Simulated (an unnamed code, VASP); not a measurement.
Si: VASP beside the unnamed code

```
CELL_PARAMETERS angstrom
2.55503 0.00000 0.00000
-1.27751 2.21272 0.00000
0.00000 0.00000 2.58967
ATOMIC_POSITIONS crystal
Si 0.00000 0.00000 0.00000
```

Change from the starting cell: strain -0.025 along x and y, +0.050 along z, atoms carried along.

Alike in both runs: task single point; functional r2SCAN; k mesh 24 × 24 × 20; occupations gaussian, width 0.15 eV; no spin polarisation.

```csv
,VASP,unnamed code
version,VASP 6.6.1,unnamed code
potentials or method,"VASP PAW PBE potentials, release 64 (Si)","scalar-relativistic, plane waves, PAW"
plane-wave cutoff (eV),520,500
valence electrons in the cell,4,4
```

|  | VASP | unnamed code | unnamed code less VASP |
| --- | --- | --- | --- |
| gap on the k mesh at the Fermi level (eV) | none | none | - |
| pressure (GPa) | 2.3 | 2.4 | +0.08 |
| traceless stress, the component that is largest in VASP (GPa) | -11.87 | -11.84 | +0.028 |

VASP's potentials were made for PBE, not for r2SCAN. A gap of «none» marks a metal or a gap that the smearing closes. The functional is the same, so the differences come from potentials, cutoffs and numerics.

Time and hardware:

|  | VASP | unnamed code |
| --- | --- | --- |
| wall time | not given | 6.6 s |
| run on | 1 core | 1 thread |
| processor | Intel Xeon Platinum 8259CL (Skylake/Cascade Lake) | Intel Xeon at 2.7 GHz |
| launch command | `mpirun -np 1 vasp_std > vasp.out` | `dft run input.yaml --threads 1 --pin off --max-ram 2560MiB --backend cpu --events-out ev --progress --plain --runs-dir out` |

Each run was timed once on a shared host, so it is rough. A run may also have computed things that aren't shown. The unnamed code was a development build. These times show the scale of the cost.
